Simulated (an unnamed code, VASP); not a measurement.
**Ta3N4 in VASP and in the unnamed code**

INCAR

```
SYSTEM = Ta3N4
ALGO     = Normal         ! electronic algorithm
EDIFF    = 1E-6           ! SCF threshold, eV
ENCUT    = 520            ! plane-wave cutoff, eV
GGA      = PE             ! functional
ISIF     = 2              ! what is computed and relaxed
ISMEAR   = 0              ! smearing method
LASPH    = .TRUE.         ! aspherical terms in the spheres
LCHARG   = .FALSE.        ! write CHGCAR
LREAL    = .FALSE.        ! projectors in reciprocal space
LWAVE    = .FALSE.        ! write WAVECAR
NBANDS   = 36             ! bands
NELM     = 60             ! most SCF steps
PREC     = Accurate       ! precision mode
SIGMA    = 0.1            ! smearing width, eV
```

File KPOINTS:

```
k-points
0
G
  4 4 4
  0 0 0
```

POSCAR

```
Ta3N4
1.0
    4.4071528900      0.0000000000      0.0000000000
    0.0000000000      4.4071528900      0.0000000000
    0.0000000000      0.0000000000      4.5614660600
Ta N
3 4
Direct
    0.0000000000      0.0000000000      0.0000000000
    0.0000000000      0.0000000000      0.5000000000
    0.5000000000      0.5000000000      0.0000000000
    0.2554910200      0.2554910200      0.2597206200
    0.7445089800      0.7445089800      0.2597206200
    0.7445089800      0.2554910200      0.7402793800
    0.2554910200      0.7445089800      0.7402793800
```

Input for the unnamed code:

```yaml
crystal:
  lattice:
    - [4.40715289, 0.0, 0.0]
    - [0.0, 4.40715289, 0.0]
    - [0.0, 0.0, 4.56146606]
  atoms:
    - { symbol: Ta, position: [0.0, 0.0, 0.0] }
    - { symbol: Ta, position: [0.0, 0.0, 0.5] }
    - { symbol: Ta, position: [0.5, 0.5, 0.0] }
    - { symbol: "N", position: [0.25549102, 0.25549102, 0.25972062] }
    - { symbol: "N", position: [0.74450898, 0.74450898, 0.25972062] }
    - { symbol: "N", position: [0.74450898, 0.25549102, 0.74027938] }
    - { symbol: "N", position: [0.25549102, 0.74450898, 0.74027938] }
basis:
  ecutwfc: 420
kpoints:
  mp_grid: { grid: [4, 4, 4] }
hamiltonian:
  xc: pbe
scf:
  occupations: { method: gaussian, width: 0.1 }
  lower_state_search: "off"
output:
  forces: true
  stress: true
  eigenvalues: true
```

Change from the starting cell: species swapped into the Ti4H3 type (P-42m, No. 111).

Alike in both runs: task single point; functional PBE; k mesh 4 × 4 × 4; occupations gaussian, width 0.1 eV; no spin polarisation.

|  | VASP | unnamed code |
| --- | --- | --- |
| version | VASP 6.6.1 | unnamed code |
| potentials or method | VASP PAW PBE potentials, release 64 (Ta_pv, N) | scalar-relativistic, plane waves, PAW |
| plane-wave cutoff (eV) | 520 | 420 |
| valence electrons in the cell | 53 | 59 |

```tsv
	VASP	unnamed code	unnamed code less VASP
gap on the k mesh at the Fermi level (eV)	none	none	-
rms of the force components (eV/Å)	0.925	0.895	-0.0295
```

Atom by atom the forces differ by 0.042 eV/Å (rms over components). A gap of «none» marks a metal or a gap that the smearing closes. The functional is the same, so the differences come from potentials, cutoffs and numerics. VASP's potentials hold 53 valence electrons a cell and the unnamed code's 59, so a difference there can come from the potentials and not from the codes.

Spin-orbit coupling is off throughout.

How long it took:

|  | VASP | unnamed code |
| --- | --- | --- |
| wall time | not given | 3.5 s |
| run on | 1 core | 1 thread |
| processor | AMD EPYC 7R13 (Zen 3) | Intel Xeon Platinum 8488C (Sapphire Rapids) |
| launch command | `mpirun -np 1 vasp_std > vasp.out` | `dft run input.yaml --threads 1 --pin off --max-ram 2560MiB --backend cpu --events-out ev --progress --plain --runs-dir out` |

Each run was timed once on a shared host, so it is rough. A run may also have computed things that aren't shown. The unnamed code was a development build. These times show the scale of the cost.
